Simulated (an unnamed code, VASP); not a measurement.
**C: VASP beside the unnamed code**

INCAR

```
SYSTEM = C
ALGO = Normal ; EDIFF = 1E-6
ENCUT = 600 ; GGA = PE
GGA_COMPAT = .False. ; ISIF = 2
ISMEAR = 0 ; IVDW = 12
LASPH = .True. ; LCHARG = .False.
LREAL = .False. ; LWAVE = .False.
NBANDS = 16 ; NELM = 120
PREC = Accurate ; SIGMA = 0.15
```

File KPOINTS:

```
k-points
0
Gamma
  24 24 4
  0 0 0
```

POSCAR

```
C
1.0
    2.5347482817      0.0000000000      0.0000000000
   -1.2673741408      2.1951564042      0.0000000000
    0.0000000000      0.0000000000     22.6287921550
C
4
Direct
    0.0000000000      0.0000000000      0.5711557753
    0.0000000000      0.0000000000      0.4288442247
    0.3333333333      0.6666666667      0.4288237756
    0.6666666667      0.3333333333      0.5711762244
```

Input for the unnamed code:

```yaml
crystal:
  lattice:
    - [2.5347482817, 0.0, 0.0]
    - [-1.2673741408, 2.1951564042, 0.0]
    - [0.0, 0.0, 22.628792155]
  atoms:
    - { symbol: C, position: [0.0, 0.0, 0.5711557753] }
    - { symbol: C, position: [0.0, 0.0, 0.4288442247] }
    - { symbol: C, position: [0.3333333333, 0.6666666667, 0.4288237756] }
    - { symbol: C, position: [0.6666666667, 0.3333333333, 0.5711762244] }
basis:
  ecutwfc: 420
kpoints:
  mp_grid: { grid: [24, 24, 4] }
hamiltonian:
  xc: pbe
  dispersion: d3bj
scf:
  occupations: { method: gaussian, width: 0.15 }
output:
  forces: true
  stress: true
  eigenvalues: true
```

Alike in both runs: task single point; functional PBE; dispersion D3(BJ); k mesh 24 × 24 × 4; occupations gaussian, width 0.15 eV; no spin polarisation.

```csv
,VASP,unnamed code
version,VASP 6.6.1,unnamed code
potentials or method,"VASP PAW PBE potentials, release 64 (C)","scalar-relativistic, plane waves, PAW"
plane-wave cutoff (eV),600,420
valence electrons in the cell,16,16
```

|  | VASP | unnamed code | unnamed code less VASP |
| --- | --- | --- | --- |
| gap on the k mesh at the Fermi level (eV) | none | none | - |
| rms of the force components (eV/Å) | 0.026 | 0.025 | -0.0005 |

Atom by atom the forces differ by 0.000 eV/Å (rms over components). A gap of «none» marks a metal or a gap that the smearing closes.

How long it took:

|  | VASP | unnamed code |
| --- | --- | --- |
| wall time | not given | 8.9 s |
| run on | 1 core | 1 thread |
| processor | Intel Xeon Platinum 8259CL (Skylake/Cascade Lake) | Intel Xeon 6975P-C (Granite Rapids) |
| launch command | `mpirun -np 1 vasp_std > vasp.out` | `dft run input.yaml --threads 1 --pin off --max-ram 2560MiB --backend cpu --events-out ev --progress --plain --runs-dir out` |

Each run was timed once on a shared host, so it is rough. A run may also have computed things that aren't shown. The unnamed code was a development build.
